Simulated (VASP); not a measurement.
# Ag3Os in VASP: further runs

Runs on Ag3Os. Level: PBE. Tasks: relaxation of cell and atoms, single point, relaxation of shape and atoms at fixed volume.

Program: VASP 6.6.1. These are calculated values, not measurements. Logs are shortened: lines on timing, memory, paths and dates and some standing lists are left out, and cuts for length are marked.

## 1. The cell of the first run

It takes space group P-6m2 (No. 187, hexagonal). Conventional cell: a = 2.801 Å, b = 2.801 Å, c = 9.761 Å, α = 90.00°, β = 90.00°, γ = 120.00°. Ag (site symmetry -6m2) has 12 Ag at 2.80 to 2.95 Å within 3.7 Å. Ag (site symmetry 3m) has 9 Ag at 2.80 to 2.95 Å and 3 Os at 2.90 Å within 3.7 Å. Os (site symmetry -6m2) has 6 Os at 2.80 Å and 6 Ag at 2.90 Å within 3.7 Å.

The cell was generated, and may not be a known phase.

## 2. Relaxation of cell and atoms, PBE

Input file INCAR:

```
PREC = Accurate
ENCUT = 600
EDIFF = 1E-7
ISMEAR = 0
SIGMA = 0.1
LREAL = F
LASPH = T
NELM = 80
ALGO = Fast
ISIF = 3
LWAVE = F
LCHARG = F
GGA = PE
IBRION = 2
NSW = 100
EDIFFG = -0.01
```

Input file KPOINTS:

```
Automatic mesh
0
Gamma
  12 12 4
```

Input file POSCAR:

```
Ag3Os
1.0
    2.8010960487      0.0000000000      0.0000000000
   -1.4005480243      2.4258203366      0.0000000000
    0.0000000000      0.0000000000      9.7612361880
Ag Os
3 1
Direct
    0.0000000000      0.0000000000      0.0000000000
    0.6666666667      0.3333333333      0.7470672818
    0.6666666667      0.3333333333      0.2529327182
    0.0000000000      0.0000000000      0.5000000000
```

Potentials or basis: VASP PAW PBE potentials, release 64 (Ag, Os).

Launch:

```
> cat potpaw_PBE.64/Ag/POTCAR potpaw_PBE.64/Os/POTCAR > POTCAR
> mpirun -np 1 vasp_std > vasp.out
```

OUTCAR:

```text
PREC = Accurate
   ENCUT = 600
   EDIFF = 1E-7
   ISMEAR = 0
   LREAL = F
   LASPH = T
   NELM = 80
   ISIF = 3
   GGA = PE
   IBRION = 2
   NSW = 100
   EDIFFG = -0.01

 ion  position               nearest neighbor table
   1  0.000  0.000  0.000-   2 2.95   3 2.95   2 2.95   3 2.95   2 2.95   3 2.95
   2  0.667  0.333  0.747-   4 2.90   4 2.90   4 2.90   1 2.95   1 2.95   1 2.95
   3  0.667  0.333  0.253-   4 2.90   4 2.90   4 2.90   1 2.95   1 2.95   1 2.95
   4  0.000  0.000  0.500-   2 2.90   3 2.90   2 2.90   3 2.90   2 2.90   3 2.90

  LATTYP: Found a hexagonal cell.
 ALAT       =     2.8010960487
 C/A-ratio  =     3.4847916738

  Lattice vectors:

 A1 = (   2.8010960487,   0.0000000000,   0.0000000000)
 A2 = (  -1.4005480243,   2.4258203366,   0.0000000000)
 A3 = (   0.0000000000,   0.0000000000,   9.7612361880)

Analysis of symmetry for initial positions (statically):
=====================================================================
 Subroutine PRICEL returns:
 Original cell was already a primitive cell.

 Routine SETGRP: Setting up the symmetry group for a
 hexagonal supercell.

 Subroutine GETGRP returns: Found 12 space group operations
 (whereof 12 operations were pure point group operations)
 out of a pool of 24 trial point group operations.

The static configuration has the point symmetry D_3h.

Analysis of symmetry for dynamics (positions and initial velocities):
=====================================================================
 Subroutine PRICEL returns:
 Original cell was already a primitive cell.

 Routine SETGRP: Setting up the symmetry group for a
 hexagonal supercell.

 Subroutine GETGRP returns: Found 12 space group operations
 (whereof 12 operations were pure point group operations)
 out of a pool of 24 trial point group operations.

The dynamic configuration has the point symmetry D_3h.

 Subroutine INISYM returns: Found 12 space group operations
 (whereof 12 operations are pure point group operations),
 and found     1 'primitive' translations

----------------------------------------------------------------------------------------

                                     Primitive cell

  volume of cell :      66.3272

  direct lattice vectors                    reciprocal lattice vectors
     2.801096049  0.000000000  0.000000000     0.357003110  0.206115841  0.000000000
    -1.400548024  2.425820337  0.000000000     0.000000000  0.412231683  0.000000000
     0.000000000  0.000000000  9.761236188     0.000000000  0.000000000  0.102446041

  length of vectors
     2.801096049  2.801096049  9.761236188     0.412231683  0.412231683  0.102446041

  position of ions in fractional coordinates (direct lattice)
     0.000000000  0.000000000  0.000000000
     0.666666667  0.333333333  0.747067282
     0.666666667  0.333333333  0.252932718
     0.000000000  0.000000000  0.500000000

  ion indices of the primitive-cell ions
   primitive index   ion index
                 1           1
                 2           2
                 3           3
                 4           4

----------------------------------------------------------------------------------------

 KPOINTS: Automatic mesh

Automatic generation of k-mesh.
 Grid dimensions read from file:
 generate k-points for:   12   12    4

 Generating k-lattice:

  Cartesian coordinates                     Fractional coordinates (reciprocal lattice)
     0.029750259  0.017176320  0.000000000     0.083333333 -0.000000000  0.000000000
     0.000000000  0.034352640  0.000000000     0.000000000  0.083333333  0.000000000
     0.000000000  0.000000000  0.025611510     0.000000000  0.000000000  0.250000000

  Length of vectors
     0.034352640  0.034352640  0.025611510

  Shift w.r.t. Gamma in fractional coordinates (k-lattice)
     0.000000000  0.000000000  0.000000000

 Subroutine IBZKPT returns following result:
 ===========================================

 Found     57 irreducible k-points:

 Following reciprocal coordinates:
            Coordinates               Weight
  0.000000  0.000000  0.000000      1.000000
  0.083333  0.000000  0.000000      6.000000
  0.166667  0.000000  0.000000      6.000000
  0.250000  0.000000  0.000000      6.000000
  0.333333  0.000000  0.000000      6.000000
  0.416667  0.000000  0.000000      6.000000
[... 16 lines left out ...]
  0.250000  0.000000  0.250000     12.000000
  0.333333  0.000000  0.250000     12.000000
 [... further k-points ...]
   k-points           NKPTS =     57   k-points in BZ     NKDIM =     57   number of bands    NBANDS=     24
   number of dos      NEDOS =    301   number of ions     NIONS =      4
   total plane-waves  NPLWV =  46080
   dimension x,y,z NGX =    24 NGY =   24 NGZ =   80
   dimension x,y,z NGXF=    48 NGYF=   48 NGZF=  160
   ions per type =               3   1
   NGX,Y,Z   is equivalent  to a cutoff of  14.24, 14.24, 13.62 a.u.
   NGXF,Y,Z  is equivalent  to a cutoff of  28.49, 28.49, 27.25 a.u.
 SYSTEM =  unknown system
   PREC   = accura    normal or accurate (medium, high low for compatibility)
   ISTART =      0    job   : 0-new  1-cont  2-samecut
   ICHARG =      2    charge: 1-file 2-atom 10-const
   ISPIN  =      1    spin polarized calculation?
   LNONCOLLINEAR =      F non collinear calculations
   LSORBIT =      F    spin-orbit coupling
   LASPH  =      T    aspherical Exc in radial PAW
   ENCUT  =  600.0 eV  44.10 Ry    6.64 a.u.   5.59  5.59 19.50*2*pi/ulx,y,z
   NELM   =     80;   NELMIN=  2; NELMDL= -5     # of ELM steps
   EDIFF  = 0.1E-06   stopping-criterion for ELM
   LREAL  =      F    real-space projection
   EDIFFG = -.1E-01   stopping-criterion for IOM
   NSW    =    100    number of steps for IOM
   IBRION =      2    ionic relax: 0-MD 1-quasi-New 2-CG
   NFREE  =      1    steps in history (QN), initial steepest desc. (CG)
   ISIF   =      3    stress and relaxation
   ISYM   =      2    0-nonsym 1-usesym 2-fastsym
   POTIM  = 0.5000    time-step for ionic-motion
   TEBEG  =    0.0;   TEEND  =   0.0 temperature during run
   PSTRESS=    0.0 pullay stress
   NELECT =      41.0000    total number of electrons
   NUPDOWN=      -1.0000    fix difference up-down
   EMIN   =  10.00;   EMAX   =-10.00  energy-range for DOS
   EFERMI =   0.00;   METHOD = LEGACY
   ISMEAR =     0;   SIGMA  =   0.10  broadening in eV -4-tet -1-fermi 0-gaus
   EFERMI_NEDOS =   21; number of points for ismear=-14 and -15
   IALGO  =     68    algorithm
   IMIX   =      4    mixing-type and parameters
     AMIX     =   0.40;   BMIX     =  1.00
     AMIX_MAG =   1.60;   BMIX_MAG =  1.00
  volume/ion in A,a.u.               =      16.58       111.90
  Fermi-wavevector in a.u.,A,eV,Ry     =   1.394566  2.635347 26.460792  1.944813
  Thomas-Fermi vector in A             =   2.518102
   LORBIT       =      0    0 simple, 1 ext, 2 COOP (PROOUT), +10 PAW based schemes
   GGA     = PE    functional components
   LHFCALC =     F    Hartree Fock is set to
   AEXX    =    0.0000 exact exchange contribution
   IVDW    =     0    specifies the selected vdW correction
   LEPSILON=     F    determine dielectric tensor
   LRPA    =     F    only Hartree local field effects (RPA)
 conjugate gradient relaxation of ions
 non-spin polarized calculation
 RMM-DIIS sequential band-by-band and
 Gauss-broadening in eV      SIGMA  =   0.10
  energy-cutoff  :      600.00
  volume of cell :       66.33
 maximum number of plane-waves:      2271
 NGX is ok and might be reduce to    24
   NGX = 11   NGY = 11   NGZ = 39

--------------------------------------- Ionic step        1  -------------------------------------------

 number of electron      41.0000007 magnetization

 Free energy of the ion-electron system (eV)
  ---------------------------------------------------
  ext. energy  EPLUGINS =         0.00000000
  ---------------------------------------------------
  free energy    TOTEN  =       -17.84127069 eV

  energy without entropy =      -17.82956949  energy(sigma->0) =      -17.83542009

------------------------ aborting loop because EDIFF is reached ----------------------------------------

  FORCE on cell =-STRESS in cart. coord.  units (eV):
  Direction    XX          YY          ZZ          XY          YZ          ZX
  --------------------------------------------------------------------------------------
  -------------------------------------------------------------------------------------
  Total       -0.4187632     -0.4187632      0.0435021     -0.0000000      0.0000000      0.0000000
  in kB      -10.1155059    -10.1155059      1.0508217     -0.0000000      0.0000000      0.0000000
  external PRESSURE =      -6.3933967 kB  Pullay stress =       0.0000000 kB
[... 289 lines left out ...]
  energy  without entropy=      -17.8325164024  energy(sigma->0) =      -17.83842969

--------------------------------------- Ionic step        9  -------------------------------------------

 number of electron      41.0000006 magnetization

 Free energy of the ion-electron system (eV)
  ---------------------------------------------------
  ext. energy  EPLUGINS =         0.00000000
  ---------------------------------------------------
  free energy    TOTEN  =       -17.84438942 eV

  energy without entropy =      -17.83254667  energy(sigma->0) =      -17.83846805

 E-fermi :   8.3762     XC(G=0): -12.5618

 val. band max:        8.3519459162   @ k =   0.3333   0.0833   0.5000
 cond. band min:       8.4147213050   @ k =   0.1667   0.1667   0.2500
 fundamental gap:      0.0627753888
 Fermi energy:         8.3761717573

 k-point     1 :       0.0000    0.0000    0.0000
  band No.  band energies     occupation
      1      -0.1223      2.00000
      2       1.3697      2.00000
      3       1.5905      2.00000
      4       1.7345      2.00000
      5       3.2275      2.00000
      6       3.5048      2.00000
[... 637 lines left out ...]
     23       9.5600      0.00000
     24      11.5011      0.00000

 [... further k-points ...]
[... 5 lines left out ...]
  --------------------------------------------------------------------------------------
  -------------------------------------------------------------------------------------
  Total        0.0015003      0.0015003      0.0205154      0.0000000      0.0000000      0.0000000
  in kB        0.0363129      0.0363129      0.4965430      0.0000000      0.0000000      0.0000000
  external PRESSURE =       0.1897229 kB  Pullay stress =       0.0000000 kB
[... 19 lines left out ...]
  FREE ENERGIE OF THE ION-ELECTRON SYSTEM (eV)
  ---------------------------------------------------
  free  energy   TOTEN  =       -17.8443894195 eV

  energy  without entropy=      -17.8325466748  energy(sigma->0) =      -17.83846805

 reached required accuracy - stopping structural energy minimisation
```

Run time: 12 min. Hardware: 1 thread of AMD EPYC 9R14 (Zen 4), shared host; peak memory 0.26 GiB.

What came out:

* Free energy: -17.8444 eV
* Relaxed volume: 16.55 Å³/atom
* Relaxed cell: a = 2.793 Å, b = 2.793 Å, c = 9.797 Å, α = 90.00°, β = 90.00°, γ = 120.00°
* Space group after relaxing (to 0.1 Å): P-6m2 (No. 187)
* Energy gained by relaxing: 0.8 meV/atom
* Ionic steps: 9
* Pressure after relaxing: 0.0 GPa
* Largest force after relaxing: 0.003 eV/Å
* Band gap on the k mesh: zero (an odd number of electrons rules out a gap without spin polarisation)

Forces in eV/Å, atoms in the order of the input:
```
Ag   0.000  0.000  0.000
Ag   0.000  0.000 -0.003
Ag   0.000  0.000  0.003
Os   0.000  0.000  0.000
```

Step by step:
| step | energy change (eV) | largest force (eV/Å) | pressure (GPa) | volume (Å³) |
| --- | --- | --- | --- | --- |
| 1 | 0.0000 | 0.1116 | -0.64 | 66.33 |
| 2 | -0.0009 | 0.0527 | 1.05 | 65.69 |
| 3 | -0.0017 | 0.0770 | 0.39 | 65.95 |
| 4 | -0.0027 | 0.0488 | 0.14 | 66.10 |
| 5 | -0.0029 | 0.0322 | 0.02 | 66.20 |
| 6 | -0.0031 | 0.0185 | -0.08 | 66.24 |
| 7 | -0.0031 | 0.0105 | -0.13 | 66.26 |
| 8 | -0.0031 | 0.0067 | 0.18 | 66.13 |
| 9 | -0.0031 | 0.0033 | 0.02 | 66.20 |

Final structure:
```
Ag Os
1.0
     2.79319    0.00000    0.00000
    -1.39659    2.41897    0.00000
     0.00000    0.00000    9.79725
Ag Os
3 1
Direct
  0.00000 0.00000 0.00000
  0.66667 0.33333 0.74546
  0.66667 0.33333 0.25454
  0.00000 0.00000 0.50000
```

Levels at points of the mesh, in eV from the Fermi level:
```tsv
k point	band 17	band 18	band 19	band 20	band 21	band 22	band 23	band 24
(0.00, 0.00, 0.00)	-3.47	-3.31	-3.31	-1.68	-1.68	-0.91	0.78	0.78
(0.50, 0.00, 0.00)	-2.47	-1.32	0.06	0.96	0.96	1.05	2.60	3.14
(0.00, 0.00, 0.50)	-3.34	-3.34	-2.83	-2.26	-1.67	-1.67	0.78	0.78
(0.50, 0.00, 0.50)	-2.28	-1.27	0.04	0.28	0.92	1.67	2.60	3.30
```

Caveat: spin-orbit coupling is left out, which moves the levels of the heavy elements.

## 3. Single point, PBE

Input file INCAR:

```
ALGO = Fast
EDIFF = 1E-6
ENCUT = 520
GGA = PE
ISIF = 2
ISMEAR = 0
LASPH = True
LCHARG = True
LELF = True
LREAL = False
LVHAR = True
LWAVE = False
NBANDS = 51
NELM = 80
PREC = Accurate
SIGMA = 0.2
```

Input file KPOINTS:

```
k-points
0
Gamma
  8 4 2
```

Input file POSCAR:

```
Ag3Os
1.0
    1.3986138549     -2.4234629893     -0.0006859885
   -4.1975396946     -2.4243408082     -0.0075851356
   -0.0124009761     -0.0101806739     -9.7975229780
Ag Os
6 2
Direct
    0.4999852258      0.5003345847      0.9997909723
    1.0001748867     -0.0015063810      1.0001658539
    0.0005189029      0.6694476444      0.2579379354
    0.5004362513      0.1684376726      0.2520358523
   -0.0004668303      0.6666691983      0.7419090103
    0.4993455705      0.1656344290      0.7481601947
    0.4997725064      0.4892331795      0.4999736470
    1.0002334866      1.0084163391      0.5000265341
```

Potentials or basis: VASP PAW PBE potentials, release 64 (Ag, Os).

Launch:

```
> cat potpaw_PBE.64/Ag/POTCAR potpaw_PBE.64/Os/POTCAR > POTCAR
> mpirun -np 1 vasp_std > vasp.out
```

It took 4.8 min on 1 thread of AMD EPYC 9R14 (Zen 4), shared host; peak memory 0.33 GiB.

The run converged. Its results:

| Quantity | Value |
| --- | --- |
| Free energy | -35.7089 eV |
| Pressure | -0.3 GPa |
| Largest force | 0.029 eV/Å |
| Band gap on the k mesh | zero (bands 41 and 42 overlap by 1.72 eV) |

Forces in eV/Å, atoms in the order of the input:
```
Ag   0.008  0.003 -0.003
Ag   0.000  0.002 -0.001
Ag   0.003  0.005  0.008
Ag  -0.003 -0.001 -0.003
Ag  -0.005 -0.002 -0.010
Ag  -0.004 -0.006  0.011
Os   0.026  0.013 -0.001
Os  -0.024 -0.013 -0.002
```

Stress tensor (GPa, compression positive):
```
-0.32  0.01 -0.05
 0.01 -0.37 -0.04
-0.05 -0.04 -0.18
```

Levels at points of the mesh, in eV from the Fermi level:
| k point | band 39 | band 40 | band 41 | band 42 | band 43 | band 44 |
| --- | --- | --- | --- | --- | --- | --- |
| (0.00, 0.00, 0.00) | -1.25 | -0.80 | 0.08 | 0.72 | 0.81 | 1.04 |
| (0.50, 0.00, 0.00) | -0.84 | -0.80 | 0.77 | 0.81 | 1.62 | 1.69 |
| (0.00, 0.50, 0.00) | -1.46 | -1.24 | -0.94 | -0.66 | -0.33 | 0.35 |
| (0.50, 0.50, 0.00) | 1.01 | 1.01 | 1.06 | 1.07 | 1.11 | 1.14 |
| (0.00, 0.00, 0.50) | -1.61 | -1.21 | 0.06 | 0.33 | 0.81 | 0.83 |
| (0.50, 0.00, 0.50) | -0.82 | -0.79 | 0.30 | 0.39 | 2.56 | 2.62 |
| (0.00, 0.50, 0.50) | -1.91 | -1.82 | -0.32 | 0.34 | 0.47 | 0.49 |
| (0.50, 0.50, 0.50) | 0.36 | 0.39 | 0.96 | 0.98 | 1.74 | 1.77 |

Caveat: spin-orbit coupling is left out, which moves the levels of the heavy elements.

## 4. Relaxation of shape and atoms at fixed volume, PBE (17.07 Å³/atom)

This run uses another cell than the first one, of 17.07 Å³/atom.

Input file INCAR:

```
SYSTEM = Ag3Os
  ALGO = Fast
  EDIFF = 1E-6
  EDIFFG = -0.01
  ENCUT = 600
  GGA = PE
  IBRION = 2
  ISIF = 4
  ISMEAR = 0
  LASPH = .TRUE.
  LCHARG = .FALSE.
  LREAL = .FALSE.
  LWAVE = .FALSE.
  NELM = 100
  NSW = 50
  PREC = Accurate
  SIGMA = 0.1
```

Input file KPOINTS:

```
k-points
0
G
  12 12 4
  0 0 0
```

Input file POSCAR:

```
Ag3Os
1.0
    2.8223740147      0.0000000000      0.0000000000
   -1.4111870073      2.4442475957      0.0000000000
    0.0000000000      0.0000000000      9.9004334338
Ag Os
3 1
Direct
    0.0000000000      0.0000000000      0.0000000000
    0.6666666667      0.3333333333      0.7453329432
    0.6666666667      0.3333333333      0.2546670568
    0.0000000000      0.0000000000      0.5000000000
```

Launch:

```
> cat potpaw_PBE.64/Ag/POTCAR potpaw_PBE.64/Os/POTCAR > POTCAR
> mpirun -np 1 vasp_std > vasp.out
```

Wall time 6.6 min (1 thread of AMD EPYC 9R14 (Zen 4), shared host); peak memory 0.26 GiB.

It converged, with:

| Item | Value |
| --- | --- |
| Free energy | -17.8184 eV |
| Energy gained by relaxing | 0.7 meV/atom |
| Ionic steps | 7 |
| Pressure after relaxing | -4.0 GPa |
| Largest force after relaxing | 0.004 eV/Å |
| Band gap on the k mesh | zero (an odd number of electrons rules out a gap without spin polarisation) |

Forces in eV/Å, atoms in the order of the input:
```
Ag   0.000  0.000  0.000
Ag   0.000  0.000  0.004
Ag   0.000  0.000 -0.004
Os   0.000  0.000  0.000
```

The path:
```tsv
step	energy change (eV)	largest force (eV/Å)	pressure (GPa)	volume (Å³)
1	0.0000	0.0797	-4.39	68.30
2	-0.0018	0.0584	-4.19	68.30
3	-0.0022	0.0441	-4.03	68.30
4	-0.0022	0.0473	-4.05	68.30
5	-0.0025	0.0228	-4.03	68.30
6	-0.0025	0.0179	-4.01	68.30
7	-0.0026	0.0036	-3.99	68.30
```

Final structure:
```
Ag Os
1.0
     2.81401    0.00000    0.00000
    -1.40701    2.43701    0.00000
     0.00000    0.00000    9.95936
Ag Os
3 1
Direct
  0.00000 0.00000 0.00000
  0.66667 0.33333 0.74388
  0.66667 0.33333 0.25612
  0.00000 0.00000 0.50000
```

Levels at points of the mesh, in eV from the Fermi level:
```
           k point  band 16  band 17  band 18  band 19  band 20  band 21  band 22  band 23  band 24
(0.00, 0.00, 0.00)    -3.54    -3.36    -3.26    -3.26    -1.62    -1.62    -0.85     0.76     0.76
(0.50, 0.00, 0.00)    -2.72    -2.40    -1.25     0.06     0.96     1.02     1.10     2.51     3.08
(0.00, 0.00, 0.50)    -3.50    -3.29    -3.29    -2.77    -2.17    -1.62    -1.62     0.76     0.76
(0.50, 0.00, 0.50)    -2.72    -2.23    -1.21     0.05     0.38     0.93     1.68     2.51     3.25
```

Caveat: spin-orbit coupling is left out, which moves the levels of the heavy elements.

## 5. Summary

| task | cell | k mesh | cutoff (eV) | smearing | gap on the mesh (eV) | pressure (GPa) |
| --- | --- | --- | --- | --- | --- | --- |
| relaxation of cell and atoms | relaxed from a = 2.801, b = 2.801, c = 9.761 Å, angles 90.0, 90.0, 120.0°, 4 atoms, atomic positions A | 12 × 12 × 4 | 600 | gaussian 0.1 eV | none | 0.0 |
| single point | a = 2.798, b = 4.847, c = 9.798 Å, angles 89.8, 90.0, 90.0°, 8 atoms, atomic positions B | 8 × 4 × 2 | 520 | gaussian 0.2 eV | none | -0.3 |
| relaxation of shape and atoms at fixed volume | relaxed from a = 2.822, b = 2.822, c = 9.900 Å, angles 90.0, 90.0, 120.0°, 4 atoms, atomic positions C | 12 × 12 × 4 | 600 | gaussian 0.1 eV | none | -4.0 |

Alike in all rows: level PBE; potentials or basis VASP PAW PBE potentials, release 64 (Ag, Os); no spin polarisation.

Caveats: spin-orbit coupling is left out, which moves the levels of the heavy elements.

Total energies depend on the potentials used, so only differences within one code and one set of settings carry meaning.

The gap in the log of VASP goes by the Fermi energy; the results here count the filled bands.